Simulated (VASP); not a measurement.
# ScPt (Pm-3m) in VASP: single point with LDA

Aim: the single point of ScPt with LDA.

Everything below comes from runs of VASP 6.6.1. Logs are shortened: lines on timing, memory, paths and dates and some standing lists are left out, and cuts for length are marked.

## (1) The cell of the first run

It takes space group Pm-3m (No. 221, cubic). Conventional cell: a = 3.270 Å, b = 3.270 Å, c = 3.270 Å, α = 90.00°, β = 90.00°, γ = 90.00°. Within 3.7 Å of Sc (site symmetry m-3m) lie 8 Pt at 2.83 Å and 6 Sc at 3.27 Å. Within 3.7 Å of Pt (site symmetry m-3m) lie 8 Sc at 2.83 Å and 6 Pt at 3.27 Å.

## (2) Single point, LDA

Contents of INCAR:

```
  PREC = Accurate
  ENCUT = 500
  EDIFF = 1E-6
  ISMEAR = 0
  SIGMA = 0.1
  LREAL = False
  LASPH = True
  NELM = 120
  ALGO = Normal
  ISIF = 2
  LWAVE = False
  LCHARG = False
  NBANDS = 18
  GGA_COMPAT = False
```

Contents of KPOINTS:

```
regular mesh
0
Gamma
  6 6 6
```

Contents of POSCAR:

```
ScPt
1.0
    3.2700000000      0.0000000000      0.0000000000
    0.0000000000      3.2700000000      0.0000000000
    0.0000000000      0.0000000000      3.2700000000
Sc Pt
1 1
Direct
    0.5000000000      0.5000000000      0.5000000000
    0.0000000000      0.0000000000      0.0000000000
```

Potentials or basis: VASP PAW LDA potentials, release 64 (Sc_sv, Pt).

On the command line:

```sh
cat potpaw_LDA.64/Sc_sv/POTCAR potpaw_LDA.64/Pt/POTCAR > POTCAR
mpirun -np 1 vasp_std > vasp.out
```

OUTCAR:

```text
PREC = Accurate
   ENCUT = 500
   EDIFF = 1E-6
   ISMEAR = 0
   LREAL = False
   LASPH = True
   NELM = 120
   ISIF = 2

 ion  position               nearest neighbor table
   1  0.500  0.500  0.500-   2 2.83   2 2.83   2 2.83   2 2.83   2 2.83   2 2.83   2 2.83   2 2.83

   2  0.000  0.000  0.000-   1 2.83   1 2.83   1 2.83   1 2.83   1 2.83   1 2.83   1 2.83   1 2.83

  LATTYP: Found a simple cubic cell.
 ALAT       =     3.2700000000

  Lattice vectors:

 A1 = (   3.2700000000,   0.0000000000,   0.0000000000)
 A2 = (   0.0000000000,   3.2700000000,   0.0000000000)
 A3 = (   0.0000000000,   0.0000000000,   3.2700000000)

Analysis of symmetry for initial positions (statically):
=====================================================================
 Subroutine PRICEL returns:
 Original cell was already a primitive cell.

 Routine SETGRP: Setting up the symmetry group for a
 simple cubic supercell.

 Subroutine GETGRP returns: Found 48 space group operations
 (whereof 48 operations were pure point group operations)
 out of a pool of 48 trial point group operations.

The static configuration has the point symmetry O_h .

Analysis of symmetry for dynamics (positions and initial velocities):
=====================================================================
 Subroutine PRICEL returns:
 Original cell was already a primitive cell.

 Routine SETGRP: Setting up the symmetry group for a
 simple cubic supercell.

 Subroutine GETGRP returns: Found 48 space group operations
 (whereof 48 operations were pure point group operations)
 out of a pool of 48 trial point group operations.

The dynamic configuration has the point symmetry O_h .

 Subroutine INISYM returns: Found 48 space group operations
 (whereof 48 operations are pure point group operations),
 and found     1 'primitive' translations

----------------------------------------------------------------------------------------

                                     Primitive cell

  volume of cell :      34.9658

  direct lattice vectors                    reciprocal lattice vectors
     3.270000000  0.000000000  0.000000000     0.305810398  0.000000000  0.000000000
     0.000000000  3.270000000  0.000000000     0.000000000  0.305810398  0.000000000
     0.000000000  0.000000000  3.270000000     0.000000000  0.000000000  0.305810398

  length of vectors
     3.270000000  3.270000000  3.270000000     0.305810398  0.305810398  0.305810398

  position of ions in fractional coordinates (direct lattice)
     0.500000000  0.500000000  0.500000000
     0.000000000  0.000000000  0.000000000

  ion indices of the primitive-cell ions
   primitive index   ion index
                 1           1
                 2           2

----------------------------------------------------------------------------------------

 KPOINTS: regular mesh

Automatic generation of k-mesh.
 Grid dimensions read from file:
 generate k-points for:    6    6    6

 Generating k-lattice:

  Cartesian coordinates                     Fractional coordinates (reciprocal lattice)
     0.050968400  0.000000000  0.000000000     0.166666667  0.000000000  0.000000000
     0.000000000  0.050968400  0.000000000     0.000000000  0.166666667  0.000000000
     0.000000000  0.000000000  0.050968400     0.000000000  0.000000000  0.166666667

  Length of vectors
     0.050968400  0.050968400  0.050968400

  Shift w.r.t. Gamma in fractional coordinates (k-lattice)
     0.000000000  0.000000000  0.000000000

 Subroutine IBZKPT returns following result:
 ===========================================

 Found     20 irreducible k-points:

 Following reciprocal coordinates:
            Coordinates               Weight
  0.000000  0.000000  0.000000      1.000000
  0.166667  0.000000  0.000000      6.000000
  0.333333  0.000000  0.000000      6.000000
  0.500000  0.000000  0.000000      3.000000
  0.166667  0.166667  0.000000     12.000000
  0.333333  0.166667  0.000000     24.000000
[... 12 lines left out ...]
  0.500000  0.500000  0.333333      6.000000
  0.500000  0.500000  0.500000      1.000000
   k-points           NKPTS =     20   k-points in BZ     NKDIM =     20   number of bands    NBANDS=     18
   number of dos      NEDOS =    301   number of ions     NIONS =      2
   total plane-waves  NPLWV =  13824
   dimension x,y,z NGX =    24 NGY =   24 NGZ =   24
   dimension x,y,z NGXF=    48 NGYF=   48 NGZF=   48
   ions per type =               1   1
   NGX,Y,Z   is equivalent  to a cutoff of  12.20, 12.20, 12.20 a.u.
   NGXF,Y,Z  is equivalent  to a cutoff of  24.40, 24.40, 24.40 a.u.
 SYSTEM =  unknown system
   PREC   = accura    normal or accurate (medium, high low for compatibility)
   ISTART =      0    job   : 0-new  1-cont  2-samecut
   ICHARG =      2    charge: 1-file 2-atom 10-const
   ISPIN  =      1    spin polarized calculation?
   LNONCOLLINEAR =      F non collinear calculations
   LSORBIT =      F    spin-orbit coupling
   LASPH  =      T    aspherical Exc in radial PAW
   ENCUT  =  500.0 eV  36.75 Ry    6.06 a.u.   5.96  5.96  5.96*2*pi/ulx,y,z
   NELM   =    120;   NELMIN=  2; NELMDL= -5     # of ELM steps
   EDIFF  = 0.1E-05   stopping-criterion for ELM
   LREAL  =      F    real-space projection
   EDIFFG = 0.1E-04   stopping-criterion for IOM
   NSW    =      0    number of steps for IOM
   IBRION =     -1    ionic relax: 0-MD 1-quasi-New 2-CG
   NFREE  =      0    steps in history (QN), initial steepest desc. (CG)
   ISIF   =      2    stress and relaxation
   ISYM   =      2    0-nonsym 1-usesym 2-fastsym
   POTIM  = 0.5000    time-step for ionic-motion
   TEBEG  =    0.0;   TEEND  =   0.0 temperature during run
   PSTRESS=    0.0 pullay stress
   NELECT =      21.0000    total number of electrons
   NUPDOWN=      -1.0000    fix difference up-down
   EMIN   =  10.00;   EMAX   =-10.00  energy-range for DOS
   EFERMI =   0.00;   METHOD = LEGACY
   ISMEAR =     0;   SIGMA  =   0.10  broadening in eV -4-tet -1-fermi 0-gaus
   EFERMI_NEDOS =   21; number of points for ismear=-14 and -15
   IALGO  =     38    algorithm
   IMIX   =      4    mixing-type and parameters
     AMIX     =   0.40;   BMIX     =  1.00
     AMIX_MAG =   1.60;   BMIX_MAG =  1.00
  volume/ion in A,a.u.               =      17.48       117.98
  Fermi-wavevector in a.u.,A,eV,Ry     =   1.381233  2.610151 25.957245  1.907804
  Thomas-Fermi vector in A             =   2.506036
   LORBIT       =      0    0 simple, 1 ext, 2 COOP (PROOUT), +10 PAW based schemes
   GGA     = CA    functional components
   LHFCALC =     F    Hartree Fock is set to
   AEXX    =    0.0000 exact exchange contribution
   IVDW    =     0    specifies the selected vdW correction
   LEPSILON=     F    determine dielectric tensor
   LRPA    =     F    only Hartree local field effects (RPA)
 non-spin polarized calculation
 Gauss-broadening in eV      SIGMA  =   0.10
  energy-cutoff  :      500.00
  volume of cell :       34.97
 maximum number of plane-waves:       912
 NGX is ok and might be reduce to    24

 number of electron      20.9999992 magnetization

 Free energy of the ion-electron system (eV)
  ---------------------------------------------------
  ext. energy  EPLUGINS =         0.00000000
  ---------------------------------------------------
  free energy    TOTEN  =       -16.75825251 eV

  energy without entropy =      -16.75467569  energy(sigma->0) =      -16.75646410

 E-fermi :   8.0375     XC(G=0): -12.2414

 val. band max:        7.6878943932   @ k =   0.5000   0.0000   0.0000
 cond. band min:       8.0833048880   @ k =   0.5000   0.3333   0.3333
 fundamental gap:      0.3954104948
 Fermi energy:         8.0375067780

 k-point     1 :       0.0000    0.0000    0.0000
  band No.  band energies     occupation
      1     -41.3897      2.00000
      2     -20.2592      2.00000
      3     -20.2592      2.00000
      4     -20.2592      2.00000
      5      -0.2383      2.00000
      6       2.6020      2.00000
[... 10 lines left out ...]
     17      15.1457      0.00000
     18      15.1457      0.00000

 k-point     2 :       0.1667    0.0000    0.0000
  band No.  band energies     occupation
      1     -41.3838      2.00000
      2     -20.3225      2.00000
      3     -20.2561      2.00000
      4     -20.2561      2.00000
      5       0.2601      2.00000
      6       2.7789      2.00000
[... 10 lines left out ...]
     17      16.5960      0.00000
     18      16.5960      0.00000

 k-point     3 :       0.3333    0.0000    0.0000
  band No.  band energies     occupation
      1     -41.3718      2.00000
      2     -20.4469      2.00000
      3     -20.2499      2.00000
      4     -20.2499      2.00000
      5       1.4885      2.00000
      6       3.1963      2.00000
[... 10 lines left out ...]
     17      19.4237      0.00000
     18      19.4237      0.00000

 k-point     4 :       0.5000    0.0000    0.0000
  band No.  band energies     occupation
      1     -41.3658      2.00000
      2     -20.5081      2.00000
      3     -20.2468      2.00000
      4     -20.2468      2.00000
      5       2.2758      2.00000
      6       3.4536      2.00000
[... 291 lines left out ...]
      4     -20.3928      2.00000
      5       3.2494      2.00000
      6       3.6512      2.00000
[... 10 lines left out ...]
     17      14.0104      0.00000
     18      17.3293      0.00000

 k-point    19 :       0.5000    0.5000    0.3333
  band No.  band energies     occupation
      1     -41.3304      2.00000
      2     -20.4500      2.00000
      3     -20.4500      2.00000
      4     -20.3915      2.00000
      5       3.2662      2.00000
      6       3.6131      2.00000
[... 10 lines left out ...]
     17      14.4493      0.00000
     18      16.5463      0.00000

 k-point    20 :       0.5000    0.5000    0.5000
  band No.  band energies     occupation
      1     -41.3250      2.00000
      2     -20.4473      2.00000
      3     -20.4473      2.00000
      4     -20.4473      2.00000
      5       3.5171      2.00000
      6       3.5171      2.00000
[... 10 lines left out ...]
     17      16.8247      0.00000
     18      16.8380      0.00000

------------------------ aborting loop because EDIFF is reached ----------------------------------------

  FORCE on cell =-STRESS in cart. coord.  units (eV):
  Direction    XX          YY          ZZ          XY          YZ          ZX
  --------------------------------------------------------------------------------------
  -------------------------------------------------------------------------------------
  Total       -1.2632360     -1.2632360     -1.2632360      0.0000000      0.0000000     -0.0000000
  in kB      -57.8831058    -57.8831058    -57.8831058      0.0000000      0.0000000     -0.0000000
  external PRESSURE =     -57.8831058 kB  Pullay stress =       0.0000000 kB

 VOLUME and BASIS-vectors are now :
 -----------------------------------------------------------------------------
  energy-cutoff  :      500.00
  volume of cell :       34.97
      direct lattice vectors                 reciprocal lattice vectors
     3.270000000  0.000000000  0.000000000     0.305810398  0.000000000  0.000000000
     0.000000000  3.270000000  0.000000000     0.000000000  0.305810398  0.000000000
     0.000000000  0.000000000  3.270000000     0.000000000  0.000000000  0.305810398

 POSITION                                       TOTAL-FORCE (eV/Angst)
 -----------------------------------------------------------------------------------
      1.63500      1.63500      1.63500         0.000000      0.000000      0.000000
      0.00000      0.00000      0.00000         0.000000      0.000000      0.000000
 -----------------------------------------------------------------------------------
    total drift:                                0.000000      0.000000     -0.000000

  FREE ENERGIE OF THE ION-ELECTRON SYSTEM (eV)
  ---------------------------------------------------
  free  energy   TOTEN  =       -16.7582525090 eV

  energy  without entropy=      -16.7546756945  energy(sigma->0) =      -16.75646410
```

Run time: 4.7 s. Hardware: 1 thread of Intel Xeon 8481C, shared host; peak memory 0.13 GiB.

What came out:

```yaml
Free_energy: -16.7583 eV
Pressure: -5.8 GPa
Band_gap_on_the_k_mesh: zero (an odd number of electrons rules out a gap without spin polarisation)
```

Levels at points of the mesh, in eV from the Fermi level:
| k point | band 6 | band 7 | band 8 | band 9 | band 10 | band 11 | band 12 | band 13 | band 14 | band 15 |
| --- | --- | --- | --- | --- | --- | --- | --- | --- | --- | --- |
| (0.00, 0.00, 0.00) | -5.44 | -5.44 | -3.06 | -3.06 | -3.06 | 1.22 | 1.22 | 3.23 | 3.23 | 3.23 |
| (0.50, 0.00, 0.00) | -4.58 | -3.51 | -3.44 | -3.44 | -2.65 | -1.11 | -0.35 | 0.96 | 0.96 | 2.47 |
| (0.50, 0.50, 0.00) | -5.52 | -4.10 | -4.10 | -1.81 | -1.03 | 0.15 | 0.15 | 1.73 | 3.30 | 3.30 |
| (0.50, 0.50, 0.50) | -4.52 | -4.52 | -1.75 | -1.75 | -1.61 | -1.61 | -1.61 | 2.88 | 3.44 | 3.44 |

Caveat: the cell stands under tension; spin-orbit coupling is left out, which moves the levels of the heavy elements.

The gap in the log of VASP goes by the Fermi energy; the results here count the filled bands.